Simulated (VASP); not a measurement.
Set up this calculation in VASP 6.6.1, as the native input.

* Task: single point
* Functional: r2SCAN
* Potentials or basis: VASP PAW PBE potentials, release 64 (P)
* Cutoff: 520 eV
* k mesh: 12 × 12 × 8
* Occupations: gaussian, width 0.01 eV
* Spin: no spin polarisation
* Dipole correction: no
* Further INCAR settings: ALGO = Normal; EDIFF = 1e-06; NBANDS = 18

The system is P.

```
CELL_PARAMETERS angstrom
1.64980 -5.50995 0.00000
1.64980 5.50995 0.00000
0.00000 0.00000 4.55530
ATOMIC_POSITIONS crystal
P 0.09543 0.90457 0.91156
P 0.59543 0.40457 0.58844
P 0.90457 0.09543 0.08844
P 0.40457 0.59543 0.41156
```

One way to write it, as run:

POSCAR

```
P
1.0
    1.6498005277     -5.5099545284      0.0000000000
    1.6498005277      5.5099545284      0.0000000000
    0.0000000000      0.0000000000      4.5552968556
P
4
Direct
    0.0954282150      0.9045717850      0.9115553311
    0.5954282150      0.4045717850      0.5884446689
    0.9045717850      0.0954282150      0.0884446689
    0.4045717850      0.5954282150      0.4115553311
```

INCAR.step1

```
  PREC = Accurate
  ENCUT = 520
  ISMEAR = 0
  SIGMA = 0.01
  LREAL = F
  LASPH = T
  NELM = 60
  NBANDS = 18
  GGA = PE
  ALGO = Normal
  EDIFF = 1E-4
  LWAVE = T
  LCHARG = F
```

INCAR.step2

```
  PREC = Accurate
  ENCUT = 520
  EDIFF = 1E-6
  ISMEAR = 0
  SIGMA = 0.01
  LREAL = F
  LASPH = T
  NELM = 60
  ALGO = Normal
  ISIF = 2
  LWAVE = F
  LCHARG = F
  METAGGA = R2SCAN
  LMIXTAU = T
  NBANDS = 18
  ISTART = 1
```

KPOINTS

```
regular mesh
0
Gamma
  12 12 8
```

Potentials or basis: VASP PAW PBE potentials, release 64 (P).

Run with:

```console
$ cat potpaw_PBE.64/P/POTCAR > POTCAR
$ cp INCAR.step1 INCAR
$ mpirun -np 1 vasp_std > vasp.out
$ cp INCAR.step2 INCAR
$ mpirun -np 1 vasp_std > vasp.out
```

Results of the run:

```json
{
 "Pressure": "-0.6 GPa",
 "Largest force": "0.100 eV/Å",
 "Band gap on the k mesh": "0.27 eV"
}
```

Caveat: the PAW data sets were made with another functional, which shifts forces and pressure a little.

Run time: 16 min on 1 thread of Intel(R) Xeon(R) Platinum 8488C (Sapphire Rapids), on a shared host, peak memory 0.42 GiB.
